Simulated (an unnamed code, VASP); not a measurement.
As in VASP and in the unnamed code

Contents of INCAR:

```
ALGO = Normal
EDIFF = 1E-7
ENCUT = 520
GGA = CA
ISIF = 2
ISMEAR = -1
LASPH = T
LCHARG = F
LREAL = F
LWAVE = F
NBANDS = 8
NELM = 80
PREC = Accurate
SIGMA = 0.1
```

File KPOINTS:

```
k-points
0
Gamma
  13 13 13
```

POSCAR

```
As
1.0
    2.7780713233      0.0000000000      0.0000000000
    0.0000000000      2.7780713233      0.0000000000
    0.0000000000      0.0000000000      2.7780713233
As
1
Direct
    0.0000000000      0.0000000000      0.0000000000
```

Input for the unnamed code:

```yaml
crystal:
  lattice:
    - [2.7780713233, 0.0, 0.0]
    - [0.0, 2.7780713233, 0.0]
    - [0.0, 0.0, 2.7780713233]
  atoms:
    - { symbol: As, position: [0.0, 0.0, 0.0] }
hamiltonian:
  xc: lda
  pseudopotentials:
    kind: paw
    paw:
      As: "pseudopotentials/As.paw"
basis:
  ecutwfc: 420
  fft_grid_basis: typed
kpoints:
  mp_grid: { grid: [13, 13, 13], shift: [0, 0, 0] }
magnetization:
  spin_polarized: false
scf:
  occupations: { method: fermi_dirac, width: 0.1 }
  lower_state_search: "off"
output:
  stress: true
```

Alike in both runs: task single point; functional LDA; k mesh 13 × 13 × 13; occupations fermi-dirac, width 0.1 eV; no spin polarisation.

|  | VASP | unnamed code |
| --- | --- | --- |
| version | VASP 6.6.1 | unnamed code |
| potentials or method | VASP PAW LDA potentials, release 64 (As), cutoff 520 eV | plane waves (420 eV) with PAW, scalar-relativistic |
| valence electrons in the cell | 5 | 15 |

The unnamed code gave:

| Quantity | Value |
| --- | --- |
| pressure (GPa) | -8.4 |

Task: Which values does VASP return?

Result: Pressure (GPa): -8.2.

LDA's correlation is that of Perdew and Zunger in VASP and of Perdew and Wang (1992) in the unnamed code. VASP's potentials hold 5 valence electrons a cell and the unnamed code's 15, so a difference there can come from the potentials and not from the codes.
